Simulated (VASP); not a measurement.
# SiC (F-43m) in VASP: further runs, part 2 of 3

VASP 6.6.1.

### 4 Relaxation of cell and atoms, PBE+D3(BJ), target pressure 75 GPa, at which the enthalpy is minimised

File INCAR:

```
SYSTEM = SiC
PREC = Accurate ; ENCUT = 600
EDIFF = 1E-7 ; ISMEAR = 0
SIGMA = 0.02 ; LREAL = .False.
LASPH = .True. ; NELM = 120
ALGO = Normal ; ISIF = 3
LWAVE = .False. ; LCHARG = .False.
GGA = PE ; IVDW = 12
IBRION = 2 ; NSW = 70
EDIFFG = -0.004 ; PSTRESS = 750.0
GGA_COMPAT = .False. ; NELMIN = 4
```

File KPOINTS:

```
Automatic mesh
0
Gamma
  16 16 16
  0 0 0
```

File POSCAR:

```
SiC
1.0
    0.0000000000      1.9589738812      1.9589738812
    1.9589738812      0.0000000000      1.9589738812
    1.9589738812      1.9589738812      0.0000000000
Si C
1 1
Direct
    0.0000000000      0.0000000000      0.0000000000
    0.2500000000      0.2500000000      0.2500000000
```

Potentials or basis: VASP PAW PBE potentials, release 64 (Si, C).

Command:

```
$ cat potpaw_PBE.64/Si/POTCAR potpaw_PBE.64/C/POTCAR > POTCAR
$ mpirun -np 1 vasp_std > vasp.out
```

OUTCAR:

```text
SYSTEM = SiC
   PREC = Accurate
   ENCUT = 600
   EDIFF = 1E-7
   ISMEAR = 0
   LREAL = .False.
   LASPH = .True.
   NELM = 120
   ISIF = 3
   GGA = PE
   IVDW = 12
   IBRION = 2
   NSW = 70
   EDIFFG = -0.004
   PSTRESS = 750.0
   NELMIN = 4
 IVDW          = 12

 ion  position               nearest neighbor table
   1  0.000  0.000  0.000-   2 1.70   2 1.70   2 1.70   2 1.70
   2  0.250  0.250  0.250-   1 1.70   1 1.70   1 1.70   1 1.70

  LATTYP: Found a face centered cubic cell.
 ALAT       =     3.9179477624

  Lattice vectors:

 A1 = (   0.0000000000,   1.9589738812,   1.9589738812)
 A2 = (   1.9589738812,   0.0000000000,   1.9589738812)
 A3 = (   1.9589738812,   1.9589738812,   0.0000000000)

Analysis of symmetry for initial positions (statically):
=====================================================================
 Subroutine PRICEL returns:
 Original cell was already a primitive cell.

 Routine SETGRP: Setting up the symmetry group for a
 face centered cubic supercell.

 Subroutine GETGRP returns: Found 24 space group operations
 (whereof 24 operations were pure point group operations)
 out of a pool of 48 trial point group operations.

The static configuration has the point symmetry T_d .

Analysis of symmetry for dynamics (positions and initial velocities):
=====================================================================
 Subroutine PRICEL returns:
 Original cell was already a primitive cell.

 Routine SETGRP: Setting up the symmetry group for a
 face centered cubic supercell.

 Subroutine GETGRP returns: Found 24 space group operations
 (whereof 24 operations were pure point group operations)
 out of a pool of 48 trial point group operations.

The dynamic configuration has the point symmetry T_d .

 Subroutine INISYM returns: Found 24 space group operations
 (whereof 24 operations are pure point group operations),
 and found     1 'primitive' translations

[... 116 lines left out ...]
  Fermi-wavevector in a.u.,A,eV,Ry     =   1.326578  2.506869 23.943664  1.759810
  Thomas-Fermi vector in A             =   2.455955
   LORBIT       =      0    0 simple, 1 ext, 2 COOP (PROOUT), +10 PAW based schemes
   GGA     = PE    functional components
   LHFCALC =     F    Hartree Fock is set to
   AEXX    =    0.0000 exact exchange contribution
   IVDW    =    12    specifies the selected vdW correction
   LEPSILON=     F    determine dielectric tensor
   LRPA    =     F    only Hartree local field effects (RPA)
 conjugate gradient relaxation of ions
 non-spin polarized calculation
 Gauss-broadening in eV      SIGMA  =   0.02
  energy-cutoff  :      600.00
  volume of cell :       15.04
 maximum number of plane-waves:       531
 NGX is ok and might be reduce to    24

--------------------------------------- Ionic step        1  -------------------------------------------

 number of electron       8.0000000 magnetization

 Free energy of the ion-electron system (eV)
  ---------------------------------------------------
  ext. energy  EPLUGINS =         0.00000000
  ---------------------------------------------------
  free energy    TOTEN  =       -13.15500176 eV

  energy without entropy =      -13.15500176  energy(sigma->0) =      -13.15500176

------------------------ aborting loop because EDIFF is reached ----------------------------------------

 Edisp (eV)   -0.83004

 E8    (eV) :    -0.3111
[... 33 lines left out ...]
--------------------------------------- Ionic step        2  -------------------------------------------

 number of electron       8.0000001 magnetization

 E-fermi :   8.2212     XC(G=0): -11.3609

 val. band max:        8.1187678595   @ k =   0.0000   0.0000   0.0000
 cond. band min:       9.4749096042   @ k =   0.5000   0.5000   0.0000
 fundamental gap:      1.3561417448
 Fermi energy:         8.2212221295

 k-point     1 :       0.0000    0.0000    0.0000
  band No.  band energies     occupation
      1      -7.2928      2.00000
      2       8.1188      2.00000
      3       8.1188      2.00000
      4       8.1188      2.00000
      5      14.3653      0.00000
      6      15.4337      0.00000
      7      15.4337      0.00000
      8      15.4337      0.00000
[... 332 lines left out ...]
  energy  without entropy=      -14.9137631149  energy(sigma->0) =      -14.91376311

  enthalpy is  TOTEN    =        -7.1507073903 eV   P V=        7.7630557245

[... ionic steps 4 to 13 ...]

--------------------------------------- Ionic step       14  -------------------------------------------

 number of electron       8.0000000 magnetization

------------------------ aborting loop because EDIFF is reached ----------------------------------------
[... 79 lines left out ...]
--------------------------------------- Ionic step       16  -------------------------------------------

 number of electron       8.0000000 magnetization

 Free energy of the ion-electron system (eV)
  ---------------------------------------------------
  ext. energy  EPLUGINS =         0.00000000
  ---------------------------------------------------
  free energy    TOTEN  =       -14.09605445 eV

  energy without entropy =      -14.09605445  energy(sigma->0) =      -14.09605445

 E-fermi :  11.0690     XC(G=0): -12.3867

 val. band max:       10.8898581990   @ k =   0.0000   0.0000   0.0000
 cond. band min:      11.9996043687   @ k =   0.5000   0.5000   0.0000
 fundamental gap:      1.1097461697
 Fermi energy:        11.0689817642

 k-point     1 :       0.0000    0.0000    0.0000
  band No.  band energies     occupation
      1      -6.4226      2.00000
      2      10.8899      2.00000
      3      10.8899      2.00000
      4      10.8899      2.00000
      5      19.8791      0.00000
      6      19.9963      0.00000
      7      19.9963      0.00000
      8      19.9963      0.00000
[... 290 lines left out ...]
  energy  without entropy=      -14.8540411146  energy(sigma->0) =      -14.85404111

  enthalpy is  TOTEN    =        -7.1522249944 eV   P V=        7.7018161202

 reached required accuracy - stopping structural energy minimisation
```

OSZICAR:

```text
N       E                     dE             d eps       ncg     rms          rms(c)
DAV:   1     0.588210444441E+01    0.58821E+01   -0.49741E+03  2592   0.994E+02
DAV:   2    -0.158376102433E+02   -0.21720E+02   -0.20627E+02  3136   0.121E+02
DAV:   3    -0.161110032782E+02   -0.27339E+00   -0.27339E+00  2840   0.159E+01
DAV:   4    -0.161114970764E+02   -0.49380E-03   -0.49380E-03  3616   0.717E-01
[... 108 lines left out ...]
DAV:   1    -0.140960565850E+02   -0.43167E-02   -0.65822E-05  2576   0.746E-02    0.104E-02
DAV:   2    -0.140960551517E+02    0.14333E-05   -0.25018E-06  2648   0.113E-02    0.557E-03
DAV:   3    -0.140960546401E+02    0.51158E-06   -0.52992E-07  2856   0.505E-03    0.117E-03
DAV:   4    -0.140960544981E+02    0.14201E-06   -0.38221E-08  1176   0.142E-03    0.430E-04
DAV:   5    -0.140960544531E+02    0.44975E-07   -0.29976E-09  1160   0.551E-04
  16 F= -.71522250E+01 E0= -.71522250E+01  d E =-.266183E-04
```

Run time: 2.2 min. Hardware: 1 thread of Intel Xeon 8481C, shared host; peak memory 0.16 GiB.

What came out:

```yaml
Free_energy: -14.8540 eV
Relaxed_volume: 8.23 Å³/atom
Relaxed_cell: a = 2.855 Å, b = 2.855 Å, c = 2.855 Å, α = 60.00°, β = 60.00°, γ = 60.00°
Space_group_after_relaxing_to_0.1_Å: F-43m (No. 216)
Energy_change_on_relaxing_the_run_minimises_the_enthalpy: -434.5 meV/atom
Ionic_steps: 16
Pressure_after_relaxing: 75.0 GPa
Band_gap_on_the_k_mesh: 1.11 eV (least direct gap 4.72 eV)
Dispersion_energy_per_atom: -0.379 eV
```

Step by step:
| step | energy change (eV) | largest force (eV/Å) | pressure (GPa) | volume (Å³) |
| --- | --- | --- | --- | --- |
| 1 | 0.0000 | 0.0000 | 124.44 | 15.04 |
| 2 | -1.6730 | 0.0000 | -1.23 | 20.67 |
| 3 | -0.9287 | 0.0000 | 71.30 | 16.58 |
| 4 | -0.8733 | 0.0000 | 74.76 | 16.46 |
| 5 | -0.8595 | 0.0000 | 75.61 | 16.43 |
| 6 | -0.8599 | 0.0000 | 75.59 | 16.43 |
| 7 | -0.8612 | 0.0000 | 75.51 | 16.44 |
| 8 | -0.8612 | 0.0000 | 75.51 | 16.44 |
| 9 | -0.8612 | 0.0000 | 75.51 | 16.44 |
| 10 | -0.8613 | 0.0000 | 75.51 | 16.44 |
| 11 | -0.8614 | 0.0000 | 75.50 | 16.44 |
| 12 | -0.8616 | 0.0000 | 75.48 | 16.44 |
| 13 | -0.8621 | 0.0000 | 75.45 | 16.44 |
| 14 | -0.8631 | 0.0000 | 75.39 | 16.44 |
| 15 | -0.8651 | 0.0000 | 75.27 | 16.44 |
| 16 | -0.8690 | 0.0000 | 75.03 | 16.45 |

Final structure:
```cif
data_structure
_symmetry_space_group_name_H-M 'P 1'
_symmetry_Int_Tables_number 1
_cell_length_a 2.8549
_cell_length_b 2.8549
_cell_length_c 2.8549
_cell_angle_alpha 60.000
_cell_angle_beta 60.000
_cell_angle_gamma 60.000
_cell_volume 16.45
loop_
_atom_site_label
_atom_site_type_symbol
_atom_site_fract_x
_atom_site_fract_y
_atom_site_fract_z
_atom_site_occupancy
Si1 Si 0.00000 0.00000 0.00000 1
C1 C 0.25000 0.25000 0.25000 1
```

Caveat: the cell is relaxed towards a set pressure, so the run minimises the enthalpy, not the energy.

### 5 Relaxation of cell and atoms, PBE+D3(BJ), target pressure 125 GPa, at which the enthalpy is minimised

File INCAR:

```
PREC = Accurate ; ENCUT = 600
EDIFF = 1E-7 ; ISMEAR = 0
SIGMA = 0.02 ; LREAL = False
LASPH = True ; NELM = 120
ALGO = Normal ; ISIF = 3
LWAVE = False ; LCHARG = False
GGA = PE ; IVDW = 12
IBRION = 2 ; NSW = 100
EDIFFG = -0.002 ; PSTRESS = 1250.0
GGA_COMPAT = False ; NELMIN = 4
```

File KPOINTS:

```
Automatic mesh
0
Gamma
  12 12 12
```

POSCAR is that of step 4.

Potentials or basis: VASP PAW PBE potentials, release 64 (Si, C).

Command:

```
$ cat potpaw_PBE.64/Si/POTCAR potpaw_PBE.64/C/POTCAR > POTCAR
$ mpirun -np 1 vasp_std > vasp.out
```

OUTCAR:

```text
PREC = Accurate
   ENCUT = 600
   EDIFF = 1E-7
   ISMEAR = 0
   LREAL = False
   LASPH = True
   NELM = 120
   ISIF = 3
   GGA = PE
   IVDW = 12
   IBRION = 2
   NSW = 100
   EDIFFG = -0.002
   PSTRESS = 1250.0
   NELMIN = 4
 IVDW          = 12

 ion  position               nearest neighbor table
   1  0.000  0.000  0.000-   2 1.70   2 1.70   2 1.70   2 1.70
   2  0.250  0.250  0.250-   1 1.70   1 1.70   1 1.70   1 1.70

  LATTYP: Found a face centered cubic cell.
 ALAT       =     3.9179477624

  Lattice vectors:

 A1 = (   0.0000000000,   1.9589738812,   1.9589738812)
 A2 = (   1.9589738812,   0.0000000000,   1.9589738812)
 A3 = (   1.9589738812,   1.9589738812,   0.0000000000)

Analysis of symmetry for initial positions (statically):
=====================================================================
 Subroutine PRICEL returns:
 Original cell was already a primitive cell.

 Routine SETGRP: Setting up the symmetry group for a
 face centered cubic supercell.

 Subroutine GETGRP returns: Found 24 space group operations
 (whereof 24 operations were pure point group operations)
 out of a pool of 48 trial point group operations.

The static configuration has the point symmetry T_d .

Analysis of symmetry for dynamics (positions and initial velocities):
[... 148 lines left out ...]
 NGX is ok and might be reduce to    24

--------------------------------------- Ionic step        1  -------------------------------------------

 number of electron       8.0000000 magnetization

 Free energy of the ion-electron system (eV)
  ---------------------------------------------------
  ext. energy  EPLUGINS =         0.00000000
  ---------------------------------------------------
  free energy    TOTEN  =       -13.15494135 eV

  energy without entropy =      -13.15494135  energy(sigma->0) =      -13.15494135

------------------------ aborting loop because EDIFF is reached ----------------------------------------

 Edisp (eV)   -0.83004

 E8    (eV) :    -0.3111
[... 75 lines left out ...]
--------------------------------------- Ionic step        3  -------------------------------------------

 number of electron       8.0000000 magnetization

 Free energy of the ion-electron system (eV)
  ---------------------------------------------------
  ext. energy  EPLUGINS =         0.00000000
  ---------------------------------------------------
  free energy    TOTEN  =       -13.14339609 eV

  energy without entropy =      -13.14339609  energy(sigma->0) =      -13.14339609

 E-fermi :  12.2560     XC(G=0): -12.8130

 val. band max:       12.1181004796   @ k =   0.0000   0.0000   0.0000
 cond. band min:      13.1138315166   @ k =   0.5000   0.5000   0.0000
 fundamental gap:      0.9957310371
 Fermi energy:        12.2559790096

 k-point     1 :       0.0000    0.0000    0.0000
  band No.  band energies     occupation
      1      -6.0098      2.00000
      2      12.1181      2.00000
      3      12.1181      2.00000
      4      12.1181      2.00000
      5      22.0653      0.00000
      6      22.0653      0.00000
      7      22.0653      0.00000
      8      22.2498      0.00000
[... 243 lines left out ...]
 k-point    24 :      -0.4167    0.1667    0.0000
  band No.  band energies     occupation
      1      -0.7136      2.00000
      2       2.3868      2.00000
      3       8.6624      2.00000
      4      10.4599      2.00000
      5      18.2166      0.00000
      6      22.4500      0.00000
      7      22.6763      0.00000
      8      26.7114      0.00000

 [... further k-points ...]

------------------------ aborting loop because EDIFF is reached ----------------------------------------

 Edisp (eV)   -0.83082

 E8    (eV) :    -0.3114
[... 29 lines left out ...]
  energy  without entropy=      -13.9742119708  energy(sigma->0) =      -13.97421197

  enthalpy is  TOTEN    =        -2.2545412804 eV   P V=       11.7196706905

 reached required accuracy - stopping structural energy minimisation
```

It took 13 s on 1 thread of Intel Xeon 8481C, shared host; peak memory 0.15 GiB.

Results:

```yaml
Free_energy: -13.9742 eV
Relaxed_volume: 7.51 Å³/atom
Relaxed_cell: a = 2.770 Å, b = 2.770 Å, c = 2.770 Å, α = 60.00°, β = 60.00°, γ = 60.00°
Space_group_after_relaxing_to_0.1_Å: F-43m (No. 216)
Energy_change_on_relaxing_the_run_minimises_the_enthalpy: +5.4 meV/atom
Ionic_steps: 3
Pressure_after_relaxing: 125.0 GPa
Band_gap_on_the_k_mesh: 1.00 eV (least direct gap 4.77 eV)
Dispersion_energy_per_atom: -0.415 eV
```

Step by step:
```
step  energy change (eV)  largest force (eV/Å)  pressure (GPa)  volume (Å³)
   1              0.0000                0.0000          124.44        15.04
   2              0.0444                0.0000          126.82        14.98
   3              0.0108                0.0000          125.02        15.02
```

Final structure:
```xyz
2
Lattice="0.0000 1.9584 1.9584 1.9584 0.0000 1.9584 1.9584 1.9584 0.0000" Properties=species:S:1:pos:R:3 pbc="T T T"
Si    0.0000    0.0000    0.0000
C     0.9792    0.9792    0.9792
```

Caveat: the cell is relaxed towards a set pressure, so the run minimises the enthalpy, not the energy. A k mesh can miss the band edges.

[end of part 2 of 3]
